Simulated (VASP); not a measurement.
Wanted: the native input for a VASP 6.6.1 run.

| Property | Result |
| --- | --- |
| Task | single point |
| Functional | PBE |
| Potentials or basis | VASP PAW PBE potentials, release 64 (Zn) |
| Cutoff | 400 eV |
| k mesh | 15 × 15 × 4 |
| Occupations | gaussian, width 0.1 eV |
| Spin | no spin polarisation |
| Dipole correction | no |
| Further INCAR settings | ALGO = Normal; EDIFF = 1e-06; NBANDS = 38 |

The structure of Zn lies in POSCAR:

```
Zn
1.0
    2.7972656387      0.0000000000      0.0000000000
   -1.3986328194      2.4225031043      0.0000000000
    0.0000000000      0.0000000000     14.3726770000
Zn
5
Direct
    0.0000000000      0.0000000000      0.8249520000
    0.6666666700      0.3333333300      0.6636210000
    0.0000000000      0.0000000000      0.5000000000
    0.6666666700      0.3333333300      0.3363790000
    0.0000000000      0.0000000000      0.1750480000
```

One way to write it, as run:

INCAR

```
PREC = Accurate
ENCUT = 400
EDIFF = 1E-6
ISMEAR = 0
SIGMA = 0.1
LREAL = False
LASPH = True
NELM = 120
ALGO = Normal
ISIF = 2
LWAVE = False
LCHARG = False
GGA = PE
NBANDS = 38
GGA_COMPAT = False
```

KPOINTS

```
regular mesh
0
Gamma
  15 15 4
```

Potentials or basis: VASP PAW PBE potentials, release 64 (Zn).

Launch:

```console
$ cat potpaw_PBE.64/Zn/POTCAR > POTCAR
$ mpirun -np 1 vasp_std > vasp.out
```

It gave:

* Pressure: -4.9 GPa
* Largest force: 0.203 eV/Å
* Band gap on the k mesh: zero (bands 30 and 31 overlap by 3.43 eV)

Wall time 2.9 min on 1 thread of Intel Xeon 8259CL (shared host), peak memory 0.27 GiB.
